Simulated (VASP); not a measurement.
# Ti (Fmmm) in VASP: a series of runs

Ti is run at these levels: PBE; tasks: single point.

Everything below comes from runs of VASP 6.6.1. Logs are shortened: lines on timing, memory, paths and dates and some standing lists are left out, and cuts for length are marked.

### 1 The cell of the first run

It takes space group Fmmm (No. 69, orthorhombic). The conventional cell has a = 4.016 Å, b = 4.112 Å, c = 4.304 Å, α = 90.00°, β = 90.00°, γ = 90.00°. Within 3.8 Å of Ti (site symmetry mmm) lie 12 Ti at 2.87 to 2.98 Å.

### 2 Single point, PBE (normal strain along x -0.0233, normal strain along y +0.0467)

File INCAR:

```
ALGO = Fast
EDIFF = 1E-6
ENCUT = 520
GGA = PE
ISIF = 2
ISMEAR = 0
LASPH = True
LCHARG = False
LREAL = False
LWAVE = False
NBANDS = 12
NELM = 60
PREC = Accurate
SIGMA = 0.15
```

File KPOINTS:

```
k-points
0
Gamma
  18 18 18
```

File POSCAR:

```
Ti
1.0
    0.0000000000      2.1518670410      2.0558584513
    2.0079569494      0.0000000000      2.0558584513
    2.0079569494      2.1518670410      0.0000000000
Ti
1
Direct
    0.0000000000      0.0000000000      0.0000000000
```

Potentials or basis: VASP PAW PBE potentials, release 64 (Ti_sv).

On the command line:

```sh
> cat potpaw_PBE.64/Ti_sv/POTCAR > POTCAR
> mpirun -np 1 vasp_std > vasp.out
```

OUTCAR:

```text
EDIFF = 1E-6
   ENCUT = 520
   GGA = PE
   ISIF = 2
   ISMEAR = 0
   LASPH = True
   LREAL = False
   NELM = 60
   PREC = Accurate

 ion  position               nearest neighbor table
   1  0.000  0.000  0.000-

  LATTYP: Found a face centered orthorhombic cell.
 ALAT       =     4.0159138988
 B/A-ratio  =     1.0238558411
 C/A-ratio  =     1.0716699089

  Lattice vectors:

 A1 = (   0.0000000000,   2.1518670410,  -2.0558584513)
 A2 = (   2.0079569494,   2.1518670410,   0.0000000000)
 A3 = (   2.0079569494,   0.0000000000,  -2.0558584513)

Analysis of symmetry for initial positions (statically):
=====================================================================
 Subroutine PRICEL returns:
 Original cell was already a primitive cell.

 Routine SETGRP: Setting up the symmetry group for a
 face centered orthorhombic supercell.

 Subroutine GETGRP returns: Found  8 space group operations
 (whereof  8 operations were pure point group operations)
 out of a pool of  8 trial point group operations.

The static configuration has the point symmetry D_2h.

Analysis of symmetry for dynamics (positions and initial velocities):
=====================================================================
 Subroutine PRICEL returns:
 Original cell was already a primitive cell.

 Routine SETGRP: Setting up the symmetry group for a
 face centered orthorhombic supercell.

 Subroutine GETGRP returns: Found  8 space group operations
 (whereof  8 operations were pure point group operations)
 out of a pool of  8 trial point group operations.

The dynamic configuration has the point symmetry D_2h.

 Subroutine INISYM returns: Found  8 space group operations
 (whereof  8 operations are pure point group operations),
 and found     1 'primitive' translations

----------------------------------------------------------------------------------------

                                     Primitive cell

  volume of cell :      17.7661

  direct lattice vectors                    reciprocal lattice vectors
     0.000000000  2.151867041  2.055858451    -0.249009323  0.232356363  0.243207405
     2.007956949  0.000000000  2.055858451     0.249009323 -0.232356363  0.243207405
     2.007956949  2.151867041  0.000000000     0.249009323  0.232356363 -0.243207405

  length of vectors
     2.976085640  2.873751047  2.943199428     0.418503243  0.418503243  0.418503243

[... 79 lines left out ...]
   LREAL  =      F    real-space projection
   EDIFFG = 0.1E-04   stopping-criterion for IOM
   NSW    =      0    number of steps for IOM
   IBRION =     -1    ionic relax: 0-MD 1-quasi-New 2-CG
   NFREE  =      0    steps in history (QN), initial steepest desc. (CG)
   ISIF   =      2    stress and relaxation
   ISYM   =      2    0-nonsym 1-usesym 2-fastsym
   POTIM  = 0.5000    time-step for ionic-motion
   TEBEG  =    0.0;   TEEND  =   0.0 temperature during run
   PSTRESS=    0.0 pullay stress
   NELECT =      12.0000    total number of electrons
   NUPDOWN=      -1.0000    fix difference up-down
   EMIN   =  10.00;   EMAX   =-10.00  energy-range for DOS
   EFERMI =   0.00;   METHOD = LEGACY
   ISMEAR =     0;   SIGMA  =   0.15  broadening in eV -4-tet -1-fermi 0-gaus
   EFERMI_NEDOS =   21; number of points for ismear=-14 and -15
   IALGO  =     68    algorithm
   IMIX   =      4    mixing-type and parameters
     AMIX     =   0.40;   BMIX     =  1.00
     AMIX_MAG =   1.60;   BMIX_MAG =  1.00
  volume/ion in A,a.u.               =      17.77       119.89
  Fermi-wavevector in a.u.,A,eV,Ry     =   1.436385  2.714374 28.071571  2.063202
  Thomas-Fermi vector in A             =   2.555579
   LORBIT       =      0    0 simple, 1 ext, 2 COOP (PROOUT), +10 PAW based schemes
   GGA     = PE    functional components
   LHFCALC =     F    Hartree Fock is set to
   AEXX    =    0.0000 exact exchange contribution
   IVDW    =     0    specifies the selected vdW correction
   LEPSILON=     F    determine dielectric tensor
   LRPA    =     F    only Hartree local field effects (RPA)
 non-spin polarized calculation
 RMM-DIIS sequential band-by-band and
 Gauss-broadening in eV      SIGMA  =   0.15
  energy-cutoff  :      520.00
  volume of cell :       17.77
 maximum number of plane-waves:       501
 NGX is ok and might be reduce to    24

 number of electron      11.9999998 magnetization

 Free energy of the ion-electron system (eV)
  ---------------------------------------------------
  ext. energy  EPLUGINS =         0.00000000
  ---------------------------------------------------
  free energy    TOTEN  =        -7.77983569 eV

  energy without entropy =       -7.75828313  energy(sigma->0) =       -7.76905941

 E-fermi :   7.9708     XC(G=0): -11.3925

 val. band max:        7.9667544461   @ k =  -0.4444   0.2778   0.2222
 cond. band min:       7.9723132872   @ k =   0.2778   0.0000   0.0556
 fundamental gap:      0.0055588411
 Fermi energy:         7.9708213929

 k-point     1 :       0.0000    0.0000    0.0000
  band No.  band energies     occupation
      1     -48.7691      2.00000
      2     -24.6597      2.00000
      3     -24.6500      2.00000
      4     -24.6475      2.00000
      5       1.9423      2.00000
      6       8.5542      0.00000
      7       8.9261      0.00000
      8       9.0883      0.00000
      9      10.1281      0.00000
     10      10.6741      0.00000
     11      23.1609      0.00000
     12      26.6298      0.00000
[... 331 lines left out ...]
 k-point    24 :      -0.2222    0.0556    0.0000
  band No.  band energies     occupation
      1     -48.7149      2.00000
      2     -24.9495      2.00000
      3     -24.7154      2.00000
      4     -24.6804      2.00000
      5       3.6646      2.00000
      6       8.0514      0.44755
      7       8.9012      0.00000
      8       9.3318      0.00000
      9      10.2093      0.00000
     10      10.7214      0.00000
     11      20.9914      0.00000
     12      23.7426      0.00000

 [... further k-points ...]
[... 5 lines left out ...]
  --------------------------------------------------------------------------------------
  -------------------------------------------------------------------------------------
  Total       -0.1687183     -0.4203696     -0.2522877      0.0000000      0.0000000      0.0000000
  in kB      -15.2152753    -37.9095700    -22.7516919      0.0000000      0.0000000      0.0000000
  external PRESSURE =     -25.2921791 kB  Pullay stress =       0.0000000 kB

 VOLUME and BASIS-vectors are now :
 -----------------------------------------------------------------------------
  energy-cutoff  :      520.00
  volume of cell :       17.77
      direct lattice vectors                 reciprocal lattice vectors
     0.000000000  2.151867041  2.055858451    -0.249009323  0.232356363  0.243207405
     2.007956949  0.000000000  2.055858451     0.249009323 -0.232356363  0.243207405
     2.007956949  2.151867041  0.000000000     0.249009323  0.232356363 -0.243207405

 POSITION                                       TOTAL-FORCE (eV/Angst)
 -----------------------------------------------------------------------------------
      0.00000      0.00000      0.00000         0.000000      0.000000      0.000000
 -----------------------------------------------------------------------------------
    total drift:                                0.000000      0.000000      0.000000

  FREE ENERGIE OF THE ION-ELECTRON SYSTEM (eV)
  ---------------------------------------------------
  free  energy   TOTEN  =        -7.7798356884 eV

  energy  without entropy=       -7.7582831330  energy(sigma->0) =       -7.76905941
```

OSZICAR:

```text
N       E                     dE             d eps       ncg     rms          rms(c)
DAV:   1     0.869946953694E+02    0.86995E+02   -0.65457E+03 20788   0.120E+03
DAV:   2    -0.443673557975E+01   -0.91431E+02   -0.88999E+02 21132   0.296E+02
DAV:   3    -0.874405280613E+01   -0.43073E+01   -0.42608E+01 28956   0.653E+01
[... 12 lines left out ...]
RMM:  16    -0.777982802102E+01   -0.83313E-05   -0.81287E-05 28935   0.532E-02    0.320E-03
RMM:  17    -0.777983128521E+01   -0.32642E-05   -0.33646E-05 26458   0.345E-02    0.368E-03
RMM:  18    -0.777983389509E+01   -0.26099E-05   -0.24032E-05 23089   0.213E-02    0.262E-03
RMM:  19    -0.777983501536E+01   -0.11203E-05   -0.10601E-05 20891   0.151E-02    0.242E-03
RMM:  20    -0.777983568835E+01   -0.67300E-06   -0.65002E-06 18472   0.107E-02
   1 F= -.77798357E+01 E0= -.77690594E+01  d E =-.215526E-01
```

stdout:

```text
POSCAR found type information on POSCAR Ti
 POSCAR found :  1 types and       1 ions
 scaLAPACK will be used
 LDA part: xc-table for (Slater+PW92), standard interpolation
 POSCAR, INCAR and KPOINTS ok, starting setup
 FFT: planning ... GRIDC
 FFT: planning ... GRID_SOFT
 FFT: planning ... GRID
 WAVECAR not read
 entering main loop
WARNING in EDDRMM: call to ZHEGV failed, returncode =   6  3      5
WARNING in EDDRMM: call to ZHEGV failed, returncode =   8  4     12
WARNING in EDDRMM: call to ZHEGV failed, returncode =   8  4     12
WARNING in EDDRMM: call to ZHEGV failed, returncode =   8  4     12
WARNING in EDDRMM: call to ZHEGV failed, returncode =   6  3     12
WARNING in EDDRMM: call to ZHEGV failed, returncode =   6  3      5
WARNING in EDDRMM: call to ZHEGV failed, returncode =   6  3     10
WARNING in EDDRMM: call to ZHEGV failed, returncode =   6  3      8
WARNING in EDDRMM: call to ZHEGV failed, returncode =   8  4      5
WARNING in EDDRMM: call to ZHEGV failed, returncode =   6  3     11
WARNING in EDDRMM: call to ZHEGV failed, returncode =   6  3     10
WARNING in EDDRMM: call to ZHEGV failed, returncode =   6  3      8
WARNING in EDDRMM: call to ZHEGV failed, returncode =   8  4     11
WARNING in EDDRMM: call to ZHEGV failed, returncode =   6  3      5
WARNING in EDDRMM: call to ZHEGV failed, returncode =   6  3      8
WARNING in EDDRMM: call to ZHEGV failed, returncode =   6  3      9
```

Wall time 2.3 min (1 thread of Intel Xeon Platinum 8488C (Sapphire Rapids), shared host); peak memory 0.29 GiB.

Results:

- Free energy: -7.7798 eV
- Pressure: -2.5 GPa
- Band gap on the k mesh: zero (bands 6 and 7 overlap by 1.18 eV)

Levels at points of the mesh, in eV from the Fermi level:
```tsv
k point	band 2	band 3	band 4	band 5	band 6	band 7	band 8	band 9	band 10	band 11
(0.00, 0.00, 0.00)	-32.63	-32.62	-32.62	-6.03	0.58	0.96	1.12	2.16	2.70	15.19
(0.50, 0.00, 0.00)	-33.25	-32.73	-32.67	-2.52	0.52	0.60	1.02	3.38	3.58	7.96
(0.50, 0.50, 0.00)	-33.21	-32.89	-32.81	-2.48	-1.62	2.89	3.43	3.54	3.94	11.26
(0.50, 0.00, 0.50)	-33.20	-32.81	-32.79	-2.51	-1.56	2.09	3.50	3.67	3.78	9.62
(0.00, 0.50, 0.50)	-33.20	-32.91	-32.84	-2.46	-1.69	3.33	3.45	3.61	3.90	10.94
```

Caveat: the cell differs from its parent crystal (normal strain along x -0.0233, normal strain along y +0.0467).

### 3 Single point, PBE (normal strain along x -0.0467, normal strain along y +0.0700)

File INCAR:

```
PREC = Accurate
ENCUT = 520
EDIFF = 1E-7
ISMEAR = 0
SIGMA = 0.15
LREAL = F
LASPH = T
NELM = 60
ALGO = Fast
ISIF = 2
LWAVE = F
LCHARG = F
GGA = PE
NBANDS = 12
```

File KPOINTS:

```
regular mesh
0
Gamma
  18 18 18
```

File POSCAR:

```
Ti
1.0
    0.0000000000      2.1997685429      2.0558584513
    1.9598498616      0.0000000000      2.0558584513
    1.9598498616      2.1997685429      0.0000000000
Ti
1
Direct
    0.0000000000      0.0000000000      0.0000000000
```

Potentials or basis: VASP PAW PBE potentials, release 64 (Ti_sv).

On the command line:

```sh
> cat potpaw_PBE.64/Ti_sv/POTCAR > POTCAR
> mpirun -np 1 vasp_std > vasp.out
```

Wall time 2.9 min (1 thread of Intel Xeon Platinum 8488C (Sapphire Rapids), shared host); peak memory 0.29 GiB.

It converged, with:

```
Free energy            : -7.7730 eV
Pressure               : -2.3 GPa
Band gap on the k mesh : zero (bands 6 and 7 overlap by 1.24 eV)
```

Stress tensor (GPa, compression positive):
```
-0.71  0.00  0.00
 0.00 -4.18  0.00
 0.00  0.00 -2.05
```

Levels at points of the mesh, in eV from the Fermi level:
| k point | band 3 | band 4 | band 5 | band 6 | band 7 | band 8 | band 9 | band 10 |
| --- | --- | --- | --- | --- | --- | --- | --- | --- |
| (0.00, 0.00, 0.00) | -32.59 | -32.59 | -6.01 | 0.44 | 1.02 | 1.33 | 1.97 | 2.86 |
| (0.50, 0.00, 0.00) | -32.73 | -32.63 | -2.51 | 0.38 | 0.64 | 1.22 | 3.34 | 3.66 |
| (0.50, 0.50, 0.00) | -32.89 | -32.76 | -2.47 | -1.54 | 2.91 | 3.39 | 3.41 | 4.08 |
| (0.50, 0.00, 0.50) | -32.77 | -32.73 | -2.52 | -1.50 | 1.75 | 3.53 | 3.63 | 3.84 |
| (0.00, 0.50, 0.50) | -32.93 | -32.83 | -2.43 | -1.72 | 3.46 | 3.54 | 3.83 | 4.01 |

Caveat: the cell differs from its parent crystal (normal strain along x -0.0467, normal strain along y +0.0700).
